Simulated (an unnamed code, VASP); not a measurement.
**Two plane-wave programs on Ti3H**

```
Ti H
1.0
     4.60374    0.00000    0.00000
    -2.30187    3.98696    0.00000
     0.00000    0.00000   22.49682
Ti H
6 2
Cartesian
  2.3019 1.3290 4.0000
  0.0000 2.6580 4.9397
  0.0000 0.0000 5.8795
  2.3019 1.3290 6.7051
  0.0000 2.6580 7.4342
  0.0000 0.0000 8.4968
  -1.1175 3.9870 10.2268
  1.1175 3.9870 10.2268
```

Alike in both runs: task single point; functional PBE; k mesh 6 × 6 × 1; occupations gaussian, width 0.1 eV; no spin polarisation.

|  | VASP | unnamed code |
| --- | --- | --- |
| version | VASP 6.6.1 | unnamed code |
| potentials or method | VASP PAW PBE potentials, release 64 (Ti_sv, H) | scalar-relativistic, plane waves, PAW |
| plane-wave cutoff (eV) | 520 | 420 |
| valence electrons in the cell | 74 | 74 |

The unnamed code gave:

- gap on the k mesh at the Fermi level (eV): none
- rms of the force components (eV/Å): 0.613
- work function, face that differs most (eV): 3.42

Problem. What did VASP give for the same quantities?

Solution. gap on the k mesh at the Fermi level (eV): none; rms of the force components (eV/Å): 0.611; work function, face that differs most (eV): 3.42.

Atom by atom the forces differ by 0.005 eV/Å (rms over components). A gap of «none» marks a metal or a gap that the smearing closes. With one functional, cell and mesh, what is left measures potentials, basis and numerics.

Cost of the runs:

|  | VASP | unnamed code |
| --- | --- | --- |
| wall time | not given | 43 s |
| run on | 1 core | 1 thread |
| processor | Intel Xeon 8259CL | Arm Neoverse V1 |
| launch command | `mpirun -np 1 vasp_std > vasp.out` | `dft run input.yaml --threads 1 --pin off --max-ram 3072MiB --backend cpu --events-out ev --progress --plain --runs-dir out` |

Each run was timed once on a host shared with other jobs, which can slow it. A time includes anything else that the run computed. The unnamed code was a development build.
